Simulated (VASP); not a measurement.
HgTe, 2 atoms in the cell. The typed cell holds 2 atoms: a = 4.581 Å, b = 4.581 Å, c = 4.581 Å, α = 96.66°, β = 96.66°, γ = 140.19°. 

```yaml
Program: VASP 6.6.1
Task: single point
Functional: PBEsol
Dispersion: D3(BJ)
Potentials_or_basis: VASP PAW PBE potentials, release 64 (Hg, Te)
Cutoff: 500 eV
k_mesh: 3 × 3 × 3, shifted
Occupations: fermi-dirac, width 0.05 eV
Spin: no spin polarisation
Dipole_correction: no
Further_INCAR_settings: ALGO = Normal; EDIFF = 1e-06; NBANDS = 16
```

Potentials or basis: VASP PAW PBE potentials, release 64 (Hg, Te).

The run is started by

```console
$ cat potpaw_PBE.64/Hg/POTCAR potpaw_PBE.64/Te/POTCAR > POTCAR
$ mpirun -np 1 vasp_std > vasp.out
```

Hardware: 1 thread of Intel Xeon 8259CL, on a shared host.

Question: How long does it take, and how much memory?

Answer: It took 39 s on 1 thread of Intel Xeon 8259CL (shared host), peak memory 0.21 GiB. Counts: scf iterations 12, k points 14.
